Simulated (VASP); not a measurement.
A run of VASP 6.6.1:

INCAR

```
SYSTEM = NiMoIrPdW
PREC = Accurate
ENCUT = 520
EDIFF = 1E-6
ISMEAR = -1
SIGMA = 0.05
LREAL = .FALSE.
LASPH = .TRUE.
NELM = 200
ALGO = Normal
ISIF = 2
LWAVE = .FALSE.
LCHARG = .FALSE.
ISPIN = 2
MAGMOM = 1 1 0 0.6 0
LORBIT = 11
LMAXMIX = 4
GGA = PE
NBANDS = 40
GGA_COMPAT = .FALSE.
```

File KPOINTS:

```
Automatic mesh
0
G
  3 3 2
  0 0 0
```

File POSCAR:

```
NiMoIrPdW
1.0
    4.1170500000      0.0000000000      0.0000000000
   -2.0585300000      3.5654700000      0.0000000000
    0.0000000000      0.0000000000      5.4458000000
Ni Mo Pd Ir W
1 1 1 1 1
Direct
   -0.0044522961     -0.0053729242      0.9607826215
    0.6686316473      0.3294491329      0.9595725146
    0.6666011145      0.3336794308      0.4610922179
    0.3340107003      0.6697103047      0.7255714496
    0.3330555680      0.6670295922      0.2377459694
```

Potentials or basis: VASP PAW PBE potentials, release 64 (Ni, Mo_sv, Pd, Ir, W_sv).

Command:

```bash
$ cat potpaw_PBE.64/Ni/POTCAR potpaw_PBE.64/Mo_sv/POTCAR potpaw_PBE.64/Pd/POTCAR potpaw_PBE.64/Ir/POTCAR potpaw_PBE.64/W_sv/POTCAR > POTCAR
$ mpirun -np 1 vasp_std > vasp.out
```

Hardware: 1 thread of Intel Xeon 8481C, on a shared host.

**Question.** How long does it take, and how much memory?

**Answer.** Run time: 100 s on 1 thread of Intel Xeon 8481C, with other jobs on the host, peak memory 0.27 GiB. Counts: scf iterations 20, k points 10.
